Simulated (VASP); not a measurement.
Ag: single point with PBE

The system is Ag, a slab with vacuum.

```
Ag
1.0
     2.88924    0.00000    0.00000
    -1.44462    2.50215    0.00000
     0.00000    0.00000   52.10864
Ag
7
Direct
  0.00000 0.00000 0.16973
  0.33333 0.66667 0.21611
  0.66667 0.33333 0.26223
  0.00000 0.00000 0.30853
  0.33333 0.66667 0.35484
  0.66667 0.33333 0.40095
  0.00000 0.00000 0.44734
```

```json
{"Program": "VASP 6.6.1", "Task": "single point", "Functional": "PBE", "Potentials or basis": "VASP PAW PBE potentials, release 64 (Ag)", "Cutoff": "400 eV", "k mesh": "16 × 16 × 1", "Occupations": "gaussian, width 0.05 eV", "Spin": "no spin polarisation"}
```

```json
{"Largest force": "0.003 eV/Å", "Band gap on the k mesh": "zero (an odd number of electrons rules out a gap without spin polarisation)"}
```

Forces on the atoms (eV/Å):
```
Ag   0.000  0.000  0.003
Ag   0.000  0.000  0.000
Ag   0.000  0.000  0.001
Ag   0.000  0.000  0.000
Ag   0.000  0.000 -0.001
Ag   0.000  0.000  0.000
Ag   0.000  0.000 -0.003
```

Levels at points of the mesh, in eV from the Fermi level:
| k point | band 35 | band 36 | band 37 | band 38 | band 39 | band 40 | band 41 | band 42 | band 43 | band 44 |
| --- | --- | --- | --- | --- | --- | --- | --- | --- | --- | --- |
| (0.00, 0.00, 0.00) | -3.23 | -3.23 | -3.07 | -3.07 | -2.97 | -2.97 | -1.99 | -0.45 | 0.03 | 3.81 |
| (0.50, 0.00, 0.00) | -2.65 | -0.03 | 0.42 | 0.87 | 1.20 | 1.44 | 1.62 | 1.69 | 3.79 | 4.19 |

It took 17 min on 1 thread of Oxide Virtual Turin-like Processor, on a shared host, peak memory 0.46 GiB.
